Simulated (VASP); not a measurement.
# Zr (I4/mmm) in VASP: a series of runs

Zr is run at these levels: PBEsol; tasks: single point.

Program: VASP 6.6.1. These are calculated values, not measurements. Logs are shortened: lines on timing, memory, paths and dates and some standing lists are left out, and cuts for length are marked.

## (1) The cell of the first run

Symmetry: I4/mmm, No. 139, tetragonal system. The conventional cell has a = 3.061 Å, b = 3.061 Å, c = 4.149 Å, α = 90.00°, β = 90.00°, γ = 90.00°. Within 3.9 Å of Zr (site symmetry 4/mmm) lie 12 Zr at 3.00 to 3.06 Å.

## (2) Single point, PBEsol (strain -0.040 along x and y, -0.080 along z)

File INCAR:

```
PREC = Accurate
ENCUT = 520
EDIFF = 1E-7
ISMEAR = 0
SIGMA = 0.15
LREAL = F
LASPH = T
NELM = 100
ALGO = Normal
ISIF = 2
LWAVE = F
LCHARG = T
GGA = PS
LELF = T
LVHAR = T
NBANDS = 12
```

File KPOINTS:

```
Automatic mesh
0
Gamma
  18 18 18
```

File POSCAR:

```
Zr
1.0
    0.0000000000      2.1648000000      2.0746000000
    2.1648000000      0.0000000000      2.0746000000
    2.1648000000      2.1648000000      0.0000000000
Zr
1
Direct
    0.0000000000      0.0000000000      0.0000000000
```

Potentials or basis: VASP PAW PBE potentials, release 64 (Zr_sv).

Started as:

```sh
$ cat potpaw_PBE.64/Zr_sv/POTCAR > POTCAR
$ mpirun -np 1 vasp_std > vasp.out
```

OUTCAR:

```text
PREC = Accurate
   ENCUT = 520
   EDIFF = 1E-7
   ISMEAR = 0
   LREAL = F
   LASPH = T
   NELM = 100
   ISIF = 2
   GGA = PS

 ion  position               nearest neighbor table
   1  0.000  0.000  0.000-

  LATTYP: Found a body centered tetragonal cell.
 ALAT       =     3.0614895198
 C/A-ratio  =     1.3552879973

  Lattice vectors:

 A1 = (   0.0000000000,  -2.1648000000,  -2.0746000000)
 A2 = (   0.0000000000,   2.1648000000,  -2.0746000000)
 A3 = (   2.1648000000,   0.0000000000,   2.0746000000)

Analysis of symmetry for initial positions (statically):
=====================================================================
 Subroutine PRICEL returns:
 Original cell was already a primitive cell.

 Routine SETGRP: Setting up the symmetry group for a
 body centered tetragonal supercell.

 Subroutine GETGRP returns: Found 16 space group operations
 (whereof 16 operations were pure point group operations)
 out of a pool of 16 trial point group operations.

The static configuration has the point symmetry D_4h.

Analysis of symmetry for dynamics (positions and initial velocities):
=====================================================================
 Subroutine PRICEL returns:
 Original cell was already a primitive cell.

 Routine SETGRP: Setting up the symmetry group for a
 body centered tetragonal supercell.

 Subroutine GETGRP returns: Found 16 space group operations
 (whereof 16 operations were pure point group operations)
 out of a pool of 16 trial point group operations.

The dynamic configuration has the point symmetry D_4h.

 Subroutine INISYM returns: Found 16 space group operations
 (whereof 16 operations are pure point group operations),
 and found     1 'primitive' translations

----------------------------------------------------------------------------------------

                                     Primitive cell

  volume of cell :      19.4446

  direct lattice vectors                    reciprocal lattice vectors
     0.000000000  2.164800000  2.074600000    -0.230968219  0.230968219  0.241010315
     2.164800000  0.000000000  2.074600000     0.230968219 -0.230968219  0.241010315
     2.164800000  2.164800000  0.000000000     0.230968219  0.230968219 -0.241010315

  length of vectors
     2.998386933  2.998386933  3.061489520     0.405929314  0.405929314  0.405929314

  position of ions in fractional coordinates (direct lattice)
     0.000000000  0.000000000  0.000000000

  ion indices of the primitive-cell ions
   primitive index   ion index
                 1           1

----------------------------------------------------------------------------------------

 KPOINTS: Automatic mesh

Automatic generation of k-mesh.
 Grid dimensions read from file:
 generate k-points for:   18   18   18

 Generating k-lattice:

  Cartesian coordinates                     Fractional coordinates (reciprocal lattice)
    -0.012831568  0.012831568  0.013389462     0.055555556  0.000000000  0.000000000
     0.012831568 -0.012831568  0.013389462     0.000000000  0.055555556  0.000000000
     0.012831568  0.012831568 -0.013389462     0.000000000  0.000000000  0.055555556

  Length of vectors
     0.022551629  0.022551629  0.022551629

  Shift w.r.t. Gamma in fractional coordinates (k-lattice)
     0.000000000  0.000000000  0.000000000

 Subroutine IBZKPT returns following result:
 ===========================================

 Found    480 irreducible k-points:

 Following reciprocal coordinates:
            Coordinates               Weight
  0.000000  0.000000  0.000000      1.000000
  0.055556  0.000000  0.000000      8.000000
  0.111111  0.000000  0.000000      8.000000
  0.166667  0.000000  0.000000      8.000000
  0.222222  0.000000  0.000000      8.000000
  0.277778  0.000000  0.000000      8.000000
[... 16 lines left out ...]
 -0.277778  0.055556  0.000000      8.000000
 -0.222222  0.055556  0.000000      8.000000
 [... further k-points ...]
   k-points           NKPTS =    480   k-points in BZ     NKDIM =    480   number of bands    NBANDS=     12
   number of dos      NEDOS =    301   number of ions     NIONS =      1
   total plane-waves  NPLWV =  13824
   dimension x,y,z NGX =    24 NGY =   24 NGZ =   24
   dimension x,y,z NGXF=    48 NGYF=   48 NGZF=   48
   ions per type =               1
   NGX,Y,Z   is equivalent  to a cutoff of  13.31, 13.31, 13.03 a.u.
   NGXF,Y,Z  is equivalent  to a cutoff of  26.61, 26.61, 26.07 a.u.
 SYSTEM =  unknown system
   PREC   = accura    normal or accurate (medium, high low for compatibility)
   ISTART =      0    job   : 0-new  1-cont  2-samecut
   ICHARG =      2    charge: 1-file 2-atom 10-const
   ISPIN  =      1    spin polarized calculation?
   LNONCOLLINEAR =      F non collinear calculations
   LSORBIT =      F    spin-orbit coupling
   LASPH  =      T    aspherical Exc in radial PAW
   ENCUT  =  520.0 eV  38.22 Ry    6.18 a.u.   5.58  5.58  5.69*2*pi/ulx,y,z
   NELM   =    100;   NELMIN=  2; NELMDL= -5     # of ELM steps
   EDIFF  = 0.1E-06   stopping-criterion for ELM
   LREAL  =      F    real-space projection
   EDIFFG = 0.1E-05   stopping-criterion for IOM
   NSW    =      0    number of steps for IOM
   IBRION =     -1    ionic relax: 0-MD 1-quasi-New 2-CG
   NFREE  =      0    steps in history (QN), initial steepest desc. (CG)
   ISIF   =      2    stress and relaxation
   ISYM   =      2    0-nonsym 1-usesym 2-fastsym
   POTIM  = 0.5000    time-step for ionic-motion
   TEBEG  =    0.0;   TEEND  =   0.0 temperature during run
   PSTRESS=    0.0 pullay stress
   NELECT =      12.0000    total number of electrons
   NUPDOWN=      -1.0000    fix difference up-down
   EMIN   =  10.00;   EMAX   =-10.00  energy-range for DOS
   EFERMI =   0.00;   METHOD = LEGACY
   ISMEAR =     0;   SIGMA  =   0.15  broadening in eV -4-tet -1-fermi 0-gaus
   EFERMI_NEDOS =   21; number of points for ismear=-14 and -15
   IALGO  =     38    algorithm
   IMIX   =      4    mixing-type and parameters
     AMIX     =   0.40;   BMIX     =  1.00
     AMIX_MAG =   1.60;   BMIX_MAG =  1.00
  volume/ion in A,a.u.               =      19.44       131.22
  Fermi-wavevector in a.u.,A,eV,Ry     =   1.393805  2.633909 26.431925  1.942692
  Thomas-Fermi vector in A             =   2.517415
   LORBIT       =      0    0 simple, 1 ext, 2 COOP (PROOUT), +10 PAW based schemes
   GGA     = PS    functional components
   LHFCALC =     F    Hartree Fock is set to
   AEXX    =    0.0000 exact exchange contribution
   IVDW    =     0    specifies the selected vdW correction
   LEPSILON=     F    determine dielectric tensor
   LRPA    =     F    only Hartree local field effects (RPA)
 non-spin polarized calculation
 Gauss-broadening in eV      SIGMA  =   0.15
  energy-cutoff  :      520.00
  volume of cell :       19.44
 maximum number of plane-waves:       540
   NGX = 11   NGY = 11   NGZ = 11

 number of electron      12.0000000 magnetization

 Free energy of the ion-electron system (eV)
  ---------------------------------------------------
  ext. energy  EPLUGINS =         0.00000000
  ---------------------------------------------------
  free energy    TOTEN  =        -8.92563705 eV

  energy without entropy =       -8.91223549  energy(sigma->0) =       -8.91893627

 E-fermi :  10.9048     XC(G=0): -12.0540

 val. band max:       10.9045108037   @ k =   0.2222   0.1111   0.0556
 cond. band min:      10.9125592269   @ k =   0.3889   0.1111   0.0000
 fundamental gap:      0.0080484232
 Fermi energy:        10.9047989085

 k-point     1 :       0.0000    0.0000    0.0000
  band No.  band energies     occupation
      1     -37.4387      2.00000
      2     -14.6276      2.00000
      3     -14.6276      2.00000
      4     -14.6169      2.00000
      5       5.1137      2.00000
      6      11.7418      0.00000
      7      11.7418      0.00000
      8      12.2469      0.00000
      9      14.5507      0.00000
     10      15.2888      0.00000
     11      21.7760      0.00000
     12      26.1746      0.00000

 k-point     2 :       0.0556    0.0000    0.0000
  band No.  band energies     occupation
      1     -37.4300      2.00000
      2     -14.6806      2.00000
      3     -14.6356      2.00000
      4     -14.6254      2.00000
      5       5.2383      2.00000
      6      11.6822      0.00000
      7      11.7993      0.00000
      8      12.2468      0.00000
      9      14.4948      0.00000
     10      15.2100      0.00000
     11      22.0484      0.00000
     12      25.9358      0.00000

 k-point     3 :       0.1111    0.0000    0.0000
  band No.  band energies     occupation
      1     -37.4051      2.00000
      2     -14.8405      2.00000
      3     -14.6587      2.00000
      4     -14.6404      2.00000
      5       5.5932      2.00000
      6      11.4540      0.00000
      7      11.9437      0.00000
      8      12.3345      0.00000
      9      14.3783      0.00000
     10      15.0212      0.00000
     11      22.7632      0.00000
     12      25.1860      0.00000

 k-point     4 :       0.1667    0.0000    0.0000
  band No.  band energies     occupation
      1     -37.3667      2.00000
      2     -15.0800      2.00000
      3     -14.6938      2.00000
      4     -14.6628      2.00000
      5       6.1202      2.00000
      6      11.1380      0.02792
      7      12.0801      0.00000
      8      12.4950      0.00000
      9      14.3474      0.00000
     10      14.8520      0.00000
     11      23.3247      0.00000
     12      24.7914      0.00000

 k-point     5 :       0.2222    0.0000    0.0000
  band No.  band energies     occupation
      1     -37.3190      2.00000
      2     -15.3646      2.00000
      3     -14.7364      2.00000
      4     -14.6899      2.00000
      5       6.7097      2.00000
      6      10.9175      0.90436
      7      12.0801      0.00000
      8      12.5810      0.00000
      9      14.5781      0.00000
     10      14.8824      0.00000
     11      22.8025      0.00000
     12      25.7095      0.00000

 k-point     6 :       0.2778    0.0000    0.0000
  band No.  band energies     occupation
      1     -37.2678      2.00000
      2     -15.6576      2.00000
      3     -14.7813      2.00000
      4     -14.7186      2.00000
      5       7.1971      2.00000
      6      10.9717      0.52845
      7      11.9266      0.00000
      8      12.5024      0.00000
      9      15.1088      0.00000
     10      15.2171      0.00000
     11      22.1226      0.00000
     12      26.5563      0.00000

 k-point     7 :       0.3333   -0.0000    0.0000
  band No.  band energies     occupation
      1     -37.2191      2.00000
      2     -15.9247      2.00000
      3     -14.8230      2.00000
      4     -14.7453      2.00000
      5       7.4512      2.00000
      6      11.3878      0.00001
      7      11.7130      0.00000
      8      12.3249      0.00000
      9      15.7728      0.00000
     10      15.8281      0.00000
     11      21.6151      0.00000
     12      26.1252      0.00000

 k-point     8 :       0.3889   -0.0000    0.0000
  band No.  band energies     occupation
      1     -37.1790      2.00000
      2     -16.1370      2.00000
      3     -14.8567      2.00000
      4     -14.7669      2.00000
      5       7.5083      2.00000
      6      11.5201      0.00000
      7      11.9975      0.00000
      8      12.1769      0.00000
      9      16.3845      0.00000
     10      16.5835      0.00000
     11      21.3642      0.00000
     12      24.8253      0.00000
[... 166 lines left out ...]
 k-point    20 :      -0.4444    0.0556    0.0000
  band No.  band energies     occupation
      1     -37.1437      2.00000
      2     -16.2796      2.00000
      3     -14.8867      2.00000
      4     -14.8300      2.00000
      5       7.5949      2.00000
      6      11.4609      0.00000
      7      11.6698      0.00000
      8      12.7315      0.00000
      9      17.1132      0.00000
     10      17.3064      0.00000
     11      21.7903      0.00000
     12      23.1017      0.00000

 k-point    21 :      -0.3889    0.0556    0.0000
  band No.  band energies     occupation
      1     -37.1653      2.00000
      2     -16.1693      2.00000
      3     -14.8603      2.00000
      4     -14.8280      2.00000
      5       7.6196      2.00000
      6      11.5535      0.00000
      7      11.6937      0.00000
      8      12.3312      0.00000
      9      16.4422      0.00000
     10      17.0553      0.00000
     11      21.6664      0.00000
     12      24.1919      0.00000

 k-point    22 :      -0.3333    0.0556    0.0000
  band No.  band energies     occupation
      1     -37.2015      2.00000
      2     -15.9802      2.00000
      3     -14.8229      2.00000
      4     -14.8152      2.00000
      5       7.5965      2.00000
      6      11.4271      0.00000
      7      11.7259      0.00000
      8      12.1250      0.00000
      9      15.6265      0.00000
     10      16.5450      0.00000
     11      21.8631      0.00000
     12      25.5462      0.00000

 k-point    23 :      -0.2778    0.0556    0.0000
  band No.  band energies     occupation
      1     -37.2478      2.00000
      2     -15.7315      2.00000
      3     -14.7928      2.00000
      4     -14.7787      2.00000
      5       7.4084      2.00000
      6      10.9784      0.48776
      7      11.9488      0.00000
      8      12.2793      0.00000
      9      14.8398      0.00000
     10      15.9587      0.00000
     11      22.3228      0.00000
     12      26.5481      0.00000

 k-point    24 :      -0.2222    0.0556    0.0000
  band No.  band energies     occupation
      1     -37.2984      2.00000
      2     -15.4497      2.00000
      3     -14.7633      2.00000
      4     -14.7329      2.00000
      5       6.9775      2.00000
      6      10.8160      1.59734
      7      12.1505      0.00000
      8      12.4643      0.00000
      9      14.2283      0.00000
     10      15.4638      0.00000
     11      22.9589      0.00000
     12      26.1292      0.00000

 [... further k-points ...]
[... 5 lines left out ...]
  --------------------------------------------------------------------------------------
  -------------------------------------------------------------------------------------
  Total        1.9234075      1.9234075      2.0084526      0.0000000     -0.0000000      0.0000000
  in kB      158.4827325    158.4827325    165.4901810      0.0000000     -0.0000000      0.0000000
  external PRESSURE =     160.8185487 kB  Pullay stress =       0.0000000 kB

 VOLUME and BASIS-vectors are now :
 -----------------------------------------------------------------------------
  energy-cutoff  :      520.00
  volume of cell :       19.44
      direct lattice vectors                 reciprocal lattice vectors
     0.000000000  2.164800000  2.074600000    -0.230968219  0.230968219  0.241010315
     2.164800000  0.000000000  2.074600000     0.230968219 -0.230968219  0.241010315
     2.164800000  2.164800000  0.000000000     0.230968219  0.230968219 -0.241010315

 POSITION                                       TOTAL-FORCE (eV/Angst)
 -----------------------------------------------------------------------------------
      0.00000      0.00000      0.00000         0.000000      0.000000     -0.000000
 -----------------------------------------------------------------------------------
    total drift:                                0.000000     -0.000000     -0.000000

  FREE ENERGIE OF THE ION-ELECTRON SYSTEM (eV)
  ---------------------------------------------------
  free  energy   TOTEN  =        -8.9256370528 eV

  energy  without entropy=       -8.9122354915  energy(sigma->0) =       -8.91893627
```

It took 47 s on 1 thread of Intel Xeon 6975P-C (Granite Rapids), shared host; peak memory 0.22 GiB.

Results:

```
Free energy            : -8.9256 eV
Pressure               : 16.1 GPa
Band gap on the k mesh : zero (bands 6 and 7 overlap by 1.74 eV)
```

Caveat: the cell differs from its parent crystal (strain -0.040 along x and y, -0.080 along z); the cell stands under pressure; the PAW data sets were made with another functional, which shifts forces and pressure a little.

## (3) Single point, PBEsol (strain -0.080 along x and y, +0.040 along z)

File INCAR:

```
SYSTEM = Zr
PREC = Accurate
ENCUT = 520
EDIFF = 1E-6
ISMEAR = 0
SIGMA = 0.15
LREAL = .FALSE.
LASPH = .TRUE.
NELM = 100
ALGO = Normal
ISIF = 2
LWAVE = .FALSE.
LCHARG = .FALSE.
GGA = PS
NBANDS = 12
```

File KPOINTS:

```
regular mesh
0
G
  18 18 18
  0 0 0
```

File POSCAR:

```
Zr
1.0
    0.0000000000      2.0746000000      2.3452000000
    2.0746000000      0.0000000000      2.3452000000
    2.0746000000      2.0746000000      0.0000000000
Zr
1
Direct
    0.0000000000      0.0000000000      0.0000000000
```

Potentials or basis: VASP PAW PBE potentials, release 64 (Zr_sv).

Started as:

```sh
$ cat potpaw_PBE.64/Zr_sv/POTCAR > POTCAR
$ mpirun -np 1 vasp_std > vasp.out
```

Run time: 44 s. Hardware: 1 thread of Intel Xeon 6975P-C (Granite Rapids), shared host; peak memory 0.22 GiB.

Results (log left out):

* Free energy: -8.9746 eV
* Pressure: 10.5 GPa
* Band gap on the k mesh: zero (bands 6 and 7 overlap by 1.37 eV)

Stress tensor (GPa, compression positive):
```
11.30  0.00  0.00
 0.00 11.30  0.00
 0.00  0.00  8.77
```

Levels at points of the mesh, in eV from the Fermi level:
| k point | band 2 | band 3 | band 4 | band 5 | band 6 | band 7 | band 8 | band 9 | band 10 | band 11 |
| --- | --- | --- | --- | --- | --- | --- | --- | --- | --- | --- |
| (0.00, 0.00, 0.00) | -25.64 | -25.57 | -25.57 | -5.69 | 0.13 | 1.68 | 1.68 | 2.68 | 5.01 | 11.06 |
| (0.50, 0.00, 0.00) | -27.14 | -25.92 | -25.64 | -3.26 | 0.12 | 1.66 | 1.85 | 5.77 | 6.47 | 10.59 |
| (0.50, 0.50, 0.00) | -26.97 | -25.92 | -25.92 | -3.45 | -2.47 | 2.68 | 6.37 | 6.71 | 6.71 | 12.04 |
| (0.50, 0.00, 0.50) | -27.03 | -26.41 | -26.04 | -3.56 | -2.65 | 4.69 | 5.81 | 5.81 | 7.66 | 9.66 |

Caveat: the cell differs from its parent crystal (strain -0.080 along x and y, +0.040 along z); the cell stands under pressure; the PAW data sets were made with another functional, which shifts forces and pressure a little.

## (4) Single point, PBEsol (strain +0.000 along x and y, -0.080 along z)

File INCAR:

```
ALGO = Fast
EDIFF = 1E-6
ENCUT = 520
GGA = PS
ISIF = 2
ISMEAR = 0
LASPH = True
LCHARG = False
LREAL = False
LWAVE = False
NBANDS = 12
NELM = 60
PREC = Accurate
SIGMA = 0.15
```

File KPOINTS:

```
k-points
0
Gamma
  18 18 18
```

File POSCAR:

```
Zr
1.0
    0.0000000000      2.2550000000      2.0746000000
    2.2550000000      0.0000000000      2.0746000000
    2.2550000000      2.2550000000      0.0000000000
Zr
1
Direct
    0.0000000000      0.0000000000      0.0000000000
```

Started as:

```sh
$ cat potpaw_PBE.64/Zr_sv/POTCAR > POTCAR
$ mpirun -np 1 vasp_std > vasp.out
```

Wall time 79 s (1 thread of Intel Xeon 6975P-C (Granite Rapids), shared host); peak memory 0.22 GiB.

Results (log left out):

```yaml
Free_energy: -9.0297 eV
Pressure: 5.4 GPa
Band_gap_on_the_k_mesh: zero (bands 6 and 7 overlap by 1.56 eV)
```

Stress tensor (GPa, compression positive):
```
4.80 0.00 0.00
0.00 4.80 0.00
0.00 0.00 6.70
```

Levels at points of the mesh, in eV from the Fermi level:
```csv
k point,band 4,band 5,band 6,band 7,band 8,band 9
"(0.00, 0.00, 0.00)",-25.77,-5.69,0.77,0.77,1.66,3.07
"(0.50, 0.00, 0.00)",-25.88,-3.18,0.28,1.40,1.56,5.49
"(0.50, 0.50, 0.00)",-26.37,-3.37,-2.68,4.57,5.79,6.42
"(0.50, 0.00, 0.50)",-26.10,-3.36,-2.38,3.18,5.71,5.93
```

Caveat: the cell differs from its parent crystal (strain +0.000 along x and y, -0.080 along z); the cell stands under pressure; the PAW data sets were made with another functional, which shifts forces and pressure a little.

(Part 1 of 2 ends here.)
